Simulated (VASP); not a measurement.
The system is Ga3As2P.

```
Ga P As
1.0
     0.00086   -4.06605    0.07664
     8.06709   -0.00171   -0.03069
    -2.04980    1.87064    8.64419
Ga P As
6 2 4
Cartesian
  2.0992 -2.0879 5.7352
  6.0285 -2.1040 5.6893
  1.9715 -2.0731 0.0515
  5.9807 -2.0456 0.0726
  0.0186 -0.0221 2.9979
  4.1370 -0.0522 2.8727
  -0.0352 -2.0404 4.4290
  4.0512 -2.1805 4.3509
  2.0004 -0.1460 7.1474
  5.9080 -0.2267 7.1783
  2.0631 -0.0109 1.4511
  5.9519 -0.0314 1.4746
```

```yaml
Program: VASP 6.6.1
Task: relaxation of cell and atoms
Functional: PBE
Potentials_or_basis: VASP PAW PBE potentials, release 64 (Ga_d, P, As)
Cutoff: 600 eV
k_mesh: 4 × 2 × 4
Occupations: gaussian, width 0.1 eV
Spin: no spin polarisation
```

At the start: pressure -1.6 GPa; volume 23.70 Å³/atom.

Problem. Where does the relaxation end?

Solution. Over 16 steps the energy falls by 52.6 meV/atom and the volume is 22.78 Å³/atom (-3.9 %); space group P1 (No. 1, to 0.1 Å) before, I-4m2 (No. 119, to 0.1 Å).

The path:
```tsv
step	energy change (eV)	largest force (eV/Å)	pressure (GPa)	volume (Å³)
1	0.0000	2.0073	-1.59	284.44
2	-0.5249	0.4925	-0.26	274.74
3	-0.5296	0.4758	-0.03	273.73
4	-0.5986	0.2505	0.23	272.33
5	-0.6000	0.2519	0.29	272.10
6	-0.6125	0.1318	-0.08	273.61
7	-0.6137	0.1142	-0.22	274.22
8	-0.6191	0.0996	-0.02	273.39
9	-0.6200	0.1078	0.10	272.90
10	-0.6236	0.0749	0.04	273.10
11	-0.6254	0.0967	0.00	273.33
12	-0.6286	0.0680	-0.04	273.48
13	-0.6289	0.0811	-0.05	273.55
14	-0.6303	0.0528	0.04	273.15
15	-0.6303	0.0473	0.03	273.19
16	-0.6306	0.0231	-0.02	273.40
```

Final structure:
```xyz
12
Lattice="-0.0002 -4.0307 0.0005 8.0604 -0.0011 0.0018 -2.0149 2.0143 8.4145" Properties=species:S:1:pos:R:3 pbc="T T T"
Ga    2.0161   -2.0101    5.5470
Ga    6.0469   -2.0212    5.5355
Ga   -0.0077   -0.0063    8.4143
Ga    6.0444   -2.0132    0.0029
Ga    0.0050    0.0056    2.8736
Ga    4.0327   -0.0066    2.8766
P     0.0042   -2.0105    4.2072
P     4.0284   -2.0218    4.2096
As    2.0116    0.0045    6.9837
As    6.0406   -0.0069    6.9745
As    2.0174   -0.0051    1.4358
As    6.0473    0.0019    1.4398
```

Timing: the PBE cell relaxation behind this (12 atoms in its input) took 38 min of wall time on 4 MPI ranks of virtual AMD Turin. Command: `mpirun -np 4 vasp_std > vasp.out`. The host was shared, so the time is rough.
